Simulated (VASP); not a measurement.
# Mo (I4_1/amd) in VASP: notebook

Runs on Mo. Level: PBE. Tasks: relaxation of cell and atoms, relaxation of shape and atoms at fixed volume.

All numbers are computed with VASP 6.6.1; they aren't measurements. Logs are shortened: lines on timing, memory, paths and dates and some standing lists are left out, and cuts for length are marked.

### 1 The cell of the first run

The structure is tetragonal, space group I4_1/amd (No. 141). Conventional cell: a = 4.912 Å, b = 4.912 Å, c = 2.701 Å, α = 90.00°, β = 90.00°, γ = 90.00°. Mo (site symmetry -4m2) has 10 Mo at 2.55 to 3.18 Å within 3.4 Å.

### 2 Relaxation of cell and atoms, PBE

The input, INCAR:

```
SYSTEM = Mo
  PREC = Accurate
  ENCUT = 600
  EDIFF = 1E-6
  ISMEAR = -1
  SIGMA = 0.05
  LREAL = .FALSE.
  LASPH = .TRUE.
  NELM = 60
  ALGO = Normal
  ISIF = 3
  LWAVE = .FALSE.
  LCHARG = .FALSE.
  GGA = PE
  IBRION = 2
  NSW = 60
  EDIFFG = -0.005
```

The input, KPOINTS:

```
regular mesh
0
G
  18 18 18
  0 0 0
```

The input, POSCAR:

```
Mo
1.0
   -2.4558840311      2.4558840311      1.3507362171
    2.4558840311     -2.4558840311      1.3507362171
    2.4558840311      2.4558840311     -1.3507362171
Mo
2
Direct
   -0.3750000000     -0.1250000000     -0.2500000000
    0.3750000000      0.1250000000      0.2500000000
```

Potentials or basis: VASP PAW PBE potentials, release 64 (Mo_sv).

Run with:

```console
$ cat potpaw_PBE.64/Mo_sv/POTCAR > POTCAR
$ mpirun -np 1 vasp_std > vasp.out
```

OUTCAR:

```text
SYSTEM = Mo
   PREC = Accurate
   ENCUT = 600
   EDIFF = 1E-6
   ISMEAR = -1
   LREAL = .FALSE.
   LASPH = .TRUE.
   NELM = 60
   ISIF = 3
   GGA = PE
   IBRION = 2
   NSW = 60
   EDIFFG = -0.005

 ion  position               nearest neighbor table
   1  0.625  0.875  0.750-   2 2.55   2 2.55   2 2.55   2 2.55   2 3.18   2 3.18   2 3.18   2 3.18

   2  0.375  0.125  0.250-   1 2.55   1 2.55   1 2.55   1 2.55   1 3.18   1 3.18   1 3.18   1 3.18

  LATTYP: Found a body centered tetragonal cell.
 ALAT       =     4.9117680622
 C/A-ratio  =     0.5500000000

  Lattice vectors:

 A1 = (  -2.4558840311,   2.4558840311,   1.3507362171)
 A2 = (   2.4558840311,  -2.4558840311,   1.3507362171)
 A3 = (   2.4558840311,   2.4558840311,  -1.3507362171)

Analysis of symmetry for initial positions (statically):
=====================================================================
 Subroutine PRICEL returns:
 Original cell was already a primitive cell.

 Routine SETGRP: Setting up the symmetry group for a
 body centered tetragonal supercell.

 Subroutine GETGRP returns: Found 16 space group operations
 (whereof  4 operations were pure point group operations)
 out of a pool of 16 trial point group operations.

The static configuration has the point symmetry C_2h.
 The point group associated with its full space group is D_4h.

Analysis of symmetry for dynamics (positions and initial velocities):
=====================================================================
 Subroutine PRICEL returns:
 Original cell was already a primitive cell.

 Routine SETGRP: Setting up the symmetry group for a
 body centered tetragonal supercell.

 Subroutine GETGRP returns: Found 16 space group operations
 (whereof  4 operations were pure point group operations)
 out of a pool of 16 trial point group operations.

The dynamic configuration has the point symmetry C_2h.
 The point group associated with its full space group is D_4h.

 Subroutine INISYM returns: Found 16 space group operations
 (whereof  4 operations are pure point group operations),
 and found     1 'primitive' translations

----------------------------------------------------------------------------------------

                                     Primitive cell

  volume of cell :      32.5871

  direct lattice vectors                    reciprocal lattice vectors
    -2.455884031  2.455884031  1.350736217     0.000000000  0.203592675  0.370168500
     2.455884031 -2.455884031  1.350736217     0.203592675  0.000000000  0.370168500
     2.455884031  2.455884031 -1.350736217     0.203592675  0.203592675  0.000000000

  length of vectors
     3.726556195  3.726556195  3.726556195     0.422462657  0.422462657  0.287923523

  position of ions in fractional coordinates (direct lattice)
     0.625000000  0.875000000  0.750000000
     0.375000000  0.125000000  0.250000000

  ion indices of the primitive-cell ions
   primitive index   ion index
                 1           1
                 2           2

----------------------------------------------------------------------------------------

 KPOINTS: regular mesh

Automatic generation of k-mesh.
 Grid dimensions read from file:
 generate k-points for:   18   18   18

 Generating k-lattice:

  Cartesian coordinates                     Fractional coordinates (reciprocal lattice)
     0.000000000  0.011310704  0.020564917     0.055555556  0.000000000  0.000000000
     0.011310704  0.000000000  0.020564917     0.000000000  0.055555556  0.000000000
     0.011310704  0.011310704  0.000000000     0.000000000  0.000000000  0.055555556

  Length of vectors
     0.023470148  0.023470148  0.015995751

  Shift w.r.t. Gamma in fractional coordinates (k-lattice)
     0.000000000  0.000000000  0.000000000

 Subroutine IBZKPT returns following result:
 ===========================================

 Found    480 irreducible k-points:

 Following reciprocal coordinates:
            Coordinates               Weight
  0.000000  0.000000  0.000000      1.000000
  0.055556 -0.000000  0.000000      8.000000
  0.111111 -0.000000  0.000000      8.000000
  0.166667  0.000000 -0.000000      8.000000
  0.222222  0.000000 -0.000000      8.000000
  0.277778  0.000000  0.000000      8.000000
[... 16 lines left out ...]
 -0.277778  0.055556 -0.000000     16.000000
 -0.222222  0.055556  0.000000     16.000000
 [... further k-points ...]
   k-points           NKPTS =    480   k-points in BZ     NKDIM =    480   number of bands    NBANDS=     18
   number of dos      NEDOS =    301   number of ions     NIONS =      2
   total plane-waves  NPLWV =  27000
   dimension x,y,z NGX =    30 NGY =   30 NGZ =   30
   dimension x,y,z NGXF=    60 NGYF=   60 NGZF=   60
   ions per type =               2
   NGX,Y,Z   is equivalent  to a cutoff of  13.38, 13.38, 13.38 a.u.
   NGXF,Y,Z  is equivalent  to a cutoff of  26.77, 26.77, 26.77 a.u.
 SYSTEM =  Mo
   PREC   = accura    normal or accurate (medium, high low for compatibility)
   ISTART =      0    job   : 0-new  1-cont  2-samecut
   ICHARG =      2    charge: 1-file 2-atom 10-const
   ISPIN  =      1    spin polarized calculation?
   LNONCOLLINEAR =      F non collinear calculations
   LSORBIT =      F    spin-orbit coupling
   LASPH  =      T    aspherical Exc in radial PAW
   ENCUT  =  600.0 eV  44.10 Ry    6.64 a.u.   7.44  7.44  7.44*2*pi/ulx,y,z
   NELM   =     60;   NELMIN=  2; NELMDL= -5     # of ELM steps
   EDIFF  = 0.1E-05   stopping-criterion for ELM
   LREAL  =      F    real-space projection
   EDIFFG = -.5E-02   stopping-criterion for IOM
   NSW    =     60    number of steps for IOM
   IBRION =      2    ionic relax: 0-MD 1-quasi-New 2-CG
   NFREE  =      1    steps in history (QN), initial steepest desc. (CG)
   ISIF   =      3    stress and relaxation
   ISYM   =      2    0-nonsym 1-usesym 2-fastsym
   POTIM  = 0.5000    time-step for ionic-motion
   TEBEG  =    0.0;   TEEND  =   0.0 temperature during run
   PSTRESS=    0.0 pullay stress
   NELECT =      28.0000    total number of electrons
   NUPDOWN=      -1.0000    fix difference up-down
   EMIN   =  10.00;   EMAX   =-10.00  energy-range for DOS
   EFERMI =   0.00;   METHOD = LEGACY
   ISMEAR =    -1;   SIGMA  =   0.05  broadening in eV -4-tet -1-fermi 0-gaus
   EFERMI_NEDOS =   21; number of points for ismear=-14 and -15
   IALGO  =     38    algorithm
   IMIX   =      4    mixing-type and parameters
     AMIX     =   0.40;   BMIX     =  1.00
     AMIX_MAG =   1.60;   BMIX_MAG =  1.00
  volume/ion in A,a.u.               =      16.29       109.95
  Fermi-wavevector in a.u.,A,eV,Ry     =   1.556367  2.941108 32.957108  2.422279
  Thomas-Fermi vector in A             =   2.660173
   LORBIT       =      0    0 simple, 1 ext, 2 COOP (PROOUT), +10 PAW based schemes
   GGA     = PE    functional components
   LHFCALC =     F    Hartree Fock is set to
   AEXX    =    0.0000 exact exchange contribution
   IVDW    =     0    specifies the selected vdW correction
   LEPSILON=     F    determine dielectric tensor
   LRPA    =     F    only Hartree local field effects (RPA)
 conjugate gradient relaxation of ions
 non-spin polarized calculation
  energy-cutoff  :      600.00
  volume of cell :       32.59
 maximum number of plane-waves:      1125
 NGX is ok and might be reduce to    30

--------------------------------------- Ionic step        1  -------------------------------------------

 number of electron      27.9999997 magnetization

 Free energy of the ion-electron system (eV)
  ---------------------------------------------------
  ext. energy  EPLUGINS =         0.00000000
  ---------------------------------------------------
  free energy    TOTEN  =       -20.14197850 eV

  energy without entropy =      -20.12626331  energy(sigma->0) =      -20.13412091

------------------------ aborting loop because EDIFF is reached ----------------------------------------

  FORCE on cell =-STRESS in cart. coord.  units (eV):
  Direction    XX          YY          ZZ          XY          YZ          ZX
  --------------------------------------------------------------------------------------
  -------------------------------------------------------------------------------------
  Total        2.4382396      2.4382396      0.4223970     -0.0000000      0.0000000      0.0000000
  in kB      119.8783396    119.8783396     20.7675463     -0.0000000      0.0000000      0.0000000
  external PRESSURE =      86.8414085 kB  Pullay stress =       0.0000000 kB
[... 237 lines left out ...]
  energy  without entropy=      -20.1966758504  energy(sigma->0) =      -20.20421681

--------------------------------------- Ionic step        8  -------------------------------------------

 number of electron      28.0000003 magnetization

 Free energy of the ion-electron system (eV)
  ---------------------------------------------------
  ext. energy  EPLUGINS =         0.00000000
  ---------------------------------------------------
  free energy    TOTEN  =       -20.21179426 eV

  energy without entropy =      -20.19672279  energy(sigma->0) =      -20.20425852

 E-fermi :  11.3020     XC(G=0): -12.8420

 val. band max:       11.2993229973   @ k =  -0.3889   0.1667   0.0000
 cond. band min:      11.3028585636   @ k =   0.1667   0.1667   0.1111
 fundamental gap:      0.0035355662
 Fermi energy:        11.3019972819

 k-point     1 :       0.0000    0.0000    0.0000
  band No.  band energies     occupation
      1     -49.7779      2.00000
      2     -49.3916      2.00000
      3     -24.2701      2.00000
      4     -24.2701      2.00000
      5     -23.0923      2.00000
      6     -23.0923      2.00000
[... 10 lines left out ...]
     17      13.1342      0.00000
     18      15.1233      0.00000
[... 466 lines left out ...]
      2     -49.3835      2.00000
      3     -24.2346      2.00000
      4     -24.0942      2.00000
      5     -23.4166      2.00000
      6     -23.3359      2.00000
[... 10 lines left out ...]
     17      12.9993      0.00000
     18      14.6022      0.00000

 [... further k-points ...]
[... 5 lines left out ...]
  --------------------------------------------------------------------------------------
  -------------------------------------------------------------------------------------
  Total        0.0036137      0.0036137     -0.0063376      0.0000000     -0.0000000     -0.0000000
  in kB        0.1710808      0.1710808     -0.3000347      0.0000000     -0.0000000     -0.0000000
  external PRESSURE =       0.0140423 kB  Pullay stress =       0.0000000 kB
[... 17 lines left out ...]
  FREE ENERGIE OF THE ION-ELECTRON SYSTEM (eV)
  ---------------------------------------------------
  free  energy   TOTEN  =       -20.2117942555 eV

  energy  without entropy=      -20.1967227943  energy(sigma->0) =      -20.20425852

 reached required accuracy - stopping structural energy minimisation
```

It took 15 min on 1 thread of AMD EPYC 9R45 (Zen 5), shared host; peak memory 0.38 GiB.

Results:

| Property | Result |
| --- | --- |
| Free energy | -20.2118 eV |
| Relaxed volume | 16.92 Å³/atom |
| Relaxed cell | a = 3.817 Å, b = 3.817 Å, c = 3.817 Å, α = 96.85°, β = 96.85°, γ = 139.58° |
| Space group after relaxing (to 0.1 Å) | I4_1/amd (No. 141) |
| Energy gained by relaxing | 34.9 meV/atom |
| Ionic steps | 8 |
| Pressure after relaxing | 0.0 GPa |
| Band gap on the k mesh | zero (bands 14 and 15 overlap by 2.73 eV) |

Step by step:
```tsv
step	energy change (eV)	largest force (eV/Å)	pressure (GPa)	volume (Å³)
1	0.0000	0.0000	8.68	32.59
2	0.0852	0.0000	-14.91	36.91
3	-0.0507	0.0000	-1.83	34.15
4	-0.0508	0.0000	-1.58	34.11
5	-0.0695	0.0000	-0.08	33.85
6	-0.0698	0.0000	0.16	33.82
7	-0.0698	0.0000	-0.26	33.88
8	-0.0698	0.0000	0.00	33.84
```

Final structure:
```yaml
crystal:
  lattice:
    - [-2.53305, 2.53305, 1.31860]
    - [2.53305, -2.53305, 1.31860]
    - [2.53305, 2.53305, -1.31860]
  atoms:
    - { symbol: Mo, position: [0.62500, 0.87500, 0.75000] }
    - { symbol: Mo, position: [0.37500, 0.12500, 0.25000] }
```

### 3 Relaxation of shape and atoms at fixed volume, PBE

This run uses another cell than the first one, of 8.44 Å³/atom.

The input, INCAR:

```
SYSTEM = Mo
ALGO = Normal ; EDIFF = 1E-7
EDIFFG = -0.005 ; ENCUT = 500
GGA = PE ; GGA_COMPAT = .FALSE.
IBRION = 2 ; ISIF = 4
ISMEAR = -1 ; LASPH = .TRUE.
LCHARG = .FALSE. ; LREAL = .FALSE.
LWAVE = .FALSE. ; NELM = 120
NELMIN = 4 ; NSW = 50
PREC = Accurate ; SIGMA = 0.05
```

The input, KPOINTS:

```
k-points
0
G
  18 18 18
  0 0 0
```

The input, POSCAR:

```
Mo
1.0
   -2.0092915253      2.0092915253      1.0456268613
    2.0092915253     -2.0092915253      1.0456268613
    2.0092915253      2.0092915253     -1.0456268613
Mo
2
Direct
   -0.3750000000     -0.1250000000     -0.2500000000
    0.3750000000      0.1250000000      0.2500000000
```

Potentials or basis: VASP PAW PBE potentials, release 64 (Mo_sv).

Run with:

```console
$ cat potpaw_PBE.64/Mo_sv/POTCAR > POTCAR
$ mpirun -np 1 vasp_std > vasp.out
```

OUTCAR:

```text
SYSTEM = Mo
   EDIFF = 1E-7
   EDIFFG = -0.005
   ENCUT = 500
   GGA = PE
   IBRION = 2
   ISIF = 4
   ISMEAR = -1
   LASPH = .TRUE.
   LREAL = .FALSE.
   NELM = 120
   NELMIN = 4
   NSW = 50
   PREC = Accurate

 ion  position               nearest neighbor table
   1  0.625  0.875  0.750-   2 2.08   2 2.08   2 2.08   2 2.08   2 2.55   2 2.55   2 2.55   2 2.55
                             2 3.30   2 3.30
   2  0.375  0.125  0.250-   1 2.08   1 2.08   1 2.08   1 2.08   1 2.55   1 2.55   1 2.55   1 2.55
                             1 3.30   1 3.30

  LATTYP: Found a body centered tetragonal cell.
 ALAT       =     4.0185830506
 C/A-ratio  =     0.5203957953

  Lattice vectors:

 A1 = (  -2.0092915253,   2.0092915253,   1.0456268613)
 A2 = (   2.0092915253,  -2.0092915253,   1.0456268613)
 A3 = (   2.0092915253,   2.0092915253,  -1.0456268613)

Analysis of symmetry for initial positions (statically):
=====================================================================
 Subroutine PRICEL returns:
 Original cell was already a primitive cell.

 Routine SETGRP: Setting up the symmetry group for a
 body centered tetragonal supercell.

 Subroutine GETGRP returns: Found 16 space group operations
 (whereof  4 operations were pure point group operations)
 out of a pool of 16 trial point group operations.

The static configuration has the point symmetry C_2h.
 The point group associated with its full space group is D_4h.

Analysis of symmetry for dynamics (positions and initial velocities):
=====================================================================
 Subroutine PRICEL returns:
 Original cell was already a primitive cell.

 Routine SETGRP: Setting up the symmetry group for a
 body centered tetragonal supercell.

[... 124 lines left out ...]
     AMIX     =   0.40;   BMIX     =  1.00
     AMIX_MAG =   1.60;   BMIX_MAG =  1.00
  volume/ion in A,a.u.               =       8.44        56.98
  Fermi-wavevector in a.u.,A,eV,Ry     =   1.937700  3.661723 51.085562  3.754683
  Thomas-Fermi vector in A             =   2.968228
   LORBIT       =      0    0 simple, 1 ext, 2 COOP (PROOUT), +10 PAW based schemes
   GGA     = PE    functional components
   LHFCALC =     F    Hartree Fock is set to
   AEXX    =    0.0000 exact exchange contribution
   IVDW    =     0    specifies the selected vdW correction
   LEPSILON=     F    determine dielectric tensor
   LRPA    =     F    only Hartree local field effects (RPA)
 conjugate gradient relaxation of ions
 non-spin polarized calculation
  energy-cutoff  :      500.00
  volume of cell :       16.89
 maximum number of plane-waves:       443
 NGX is ok and might be reduce to    24

--------------------------------------- Ionic step        1  -------------------------------------------

 number of electron      28.0000003 magnetization

 Free energy of the ion-electron system (eV)
  ---------------------------------------------------
  ext. energy  EPLUGINS =         0.00000000
  ---------------------------------------------------
  free energy    TOTEN  =        -2.86004751 eV

  energy without entropy =       -2.85222630  energy(sigma->0) =       -2.85613690

------------------------ aborting loop because EDIFF is reached ----------------------------------------

  FORCE on cell =-STRESS in cart. coord.  units (eV):
  Direction    XX          YY          ZZ          XY          YZ          ZX
  --------------------------------------------------------------------------------------
  -------------------------------------------------------------------------------------
  Total       62.1224839     62.1224839     64.2360275      0.0000000      0.0000000     -0.0000000
  in kB     5894.3614877   5894.3614877   6094.9006422      0.0000000      0.0000000     -0.0000000
  external PRESSURE =    5961.2078725 kB  Pullay stress =       0.0000000 kB
[... 95 lines left out ...]
--------------------------------------- Ionic step        4  -------------------------------------------

 number of electron      28.0000002 magnetization

 Free energy of the ion-electron system (eV)
  ---------------------------------------------------
  ext. energy  EPLUGINS =         0.00000000
  ---------------------------------------------------
  free energy    TOTEN  =        -2.86641407 eV

  energy without entropy =       -2.85799638  energy(sigma->0) =       -2.86220522

 E-fermi :  25.4719     XC(G=0): -17.1250

 val. band max:       25.4698953883   @ k =  -0.2778   0.3889   0.2778
 cond. band min:      25.4759970210   @ k =  -0.3333   0.4444   0.3333
 fundamental gap:      0.0061016327
 Fermi energy:        25.4719205347

 k-point     1 :       0.0000    0.0000    0.0000
  band No.  band energies     occupation
      1     -39.0769      2.00000
      2     -35.1741      2.00000
      3     -14.4087      2.00000
      4     -14.4087      2.00000
      5      -7.7565      2.00000
      6      -7.7565      2.00000
[... 481 lines left out ...]
      5      -9.9308      2.00000
      6      -9.3616      2.00000
[... 10 lines left out ...]
     17      29.6910      0.00000
     18      32.8421      0.00000

 [... further k-points ...]
[... 5 lines left out ...]
  --------------------------------------------------------------------------------------
  -------------------------------------------------------------------------------------
  Total       62.7423887     62.7423887     62.7526749      0.0000000      0.0000000      0.0000000
  in kB     5953.1798575   5953.1798575   5954.1558406      0.0000000      0.0000000      0.0000000
  external PRESSURE =    5953.5051852 kB  Pullay stress =       0.0000000 kB
[... 17 lines left out ...]
  FREE ENERGIE OF THE ION-ELECTRON SYSTEM (eV)
  ---------------------------------------------------
  free  energy   TOTEN  =        -2.8664140652 eV

  energy  without entropy=       -2.8579963825  energy(sigma->0) =       -2.86220522

 reached required accuracy - stopping structural energy minimisation
```

It took 5.5 min on 1 thread of Oxide Virtual Turin-like, shared host; peak memory 0.2 GiB.

Results:

```yaml
Free_energy: -2.8664 eV
Energy_gained_by_relaxing: 3.2 meV/atom
Ionic_steps: 4
Pressure_after_relaxing: 595.4 GPa
Band_gap_on_the_k_mesh: zero (bands 14 and 15 overlap by 5.87 eV)
```

The path:
| step | energy change (eV) | largest force (eV/Å) | pressure (GPa) | volume (Å³) |
| --- | --- | --- | --- | --- |
| 1 | 0.0000 | 0.0000 | 596.12 | 16.89 |
| 2 | 0.1165 | 0.0000 | 596.23 | 16.89 |
| 3 | -0.0064 | 0.0000 | 595.34 | 16.89 |
| 4 | -0.0064 | 0.0000 | 595.35 | 16.89 |

Final structure:
```
CELL_PARAMETERS angstrom
-2.00322 2.00322 1.05198
2.00322 -2.00322 1.05198
2.00322 2.00322 -1.05198
ATOMIC_POSITIONS crystal
Mo 0.62500 0.87500 0.75000
Mo 0.37500 0.12500 0.25000
```

Caveat: atoms lie so close that the PAW spheres overlap strongly, which falsifies energies and pressures.
